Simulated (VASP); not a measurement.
A run of VASP 6.6.1 is set up as follows.

Contents of INCAR:

```
PREC = Accurate
ENCUT = 520
EDIFF = 1E-8
ISMEAR = -1
SIGMA = 0.02
LREAL = False
LASPH = True
NELM = 120
ALGO = Normal
ISIF = 2
LWAVE = False
LCHARG = False
GGA = CA
LEFG = True
NBANDS = 15
GGA_COMPAT = False
```

KPOINTS

```
regular mesh
0
Gamma
  8 8 8
```

File POSCAR:

```
BaO
1.0
    0.0000000000      2.7500000000      2.8050000000
    2.7500000000      0.0000000000      2.8050000000
    2.7500000000      2.7500000000      0.0000000000
Ba O
1 1
Direct
    0.0000000000      0.0000000000      0.0000000000
    0.5000000000      0.5000000000      0.5000000000
```

Potentials or basis: VASP PAW LDA potentials, release 64 (Ba_sv, O).

Run with:

```bash
$ cat potpaw_LDA.64/Ba_sv/POTCAR potpaw_LDA.64/O/POTCAR > POTCAR
$ mpirun -np 1 vasp_std > vasp.out
```

Question: What does it give for the band gap on the k mesh?

Answer: 1.76 eV, direct.

Question: What does it give for the pressure?

Answer: -2.3 GPa.

Electric field gradients, principal values (V/Å²):
| atom | least | middle | greatest (by size) |
| --- | --- | --- | --- |
| 1 Ba | -16.013 | -16.014 | 32.027 |
| 2 O | -3.890 | -3.891 | 7.781 |

Caveat: the cell differs from its parent crystal (zz strain of +2 %); without QUAD_EFG the Cq values of the log hold for a quadrupole moment of 1 mb, not for the nuclei; spin-orbit coupling is left out, which moves the levels of the heavy elements. A k mesh can miss the band edges.

Cost: the VASP run behind this (2 atoms in its input) took 25 s (wall time) on one MPI rank of Intel Xeon Platinum 8559C (Emerald Rapids). The host was shared, so the time is rough.
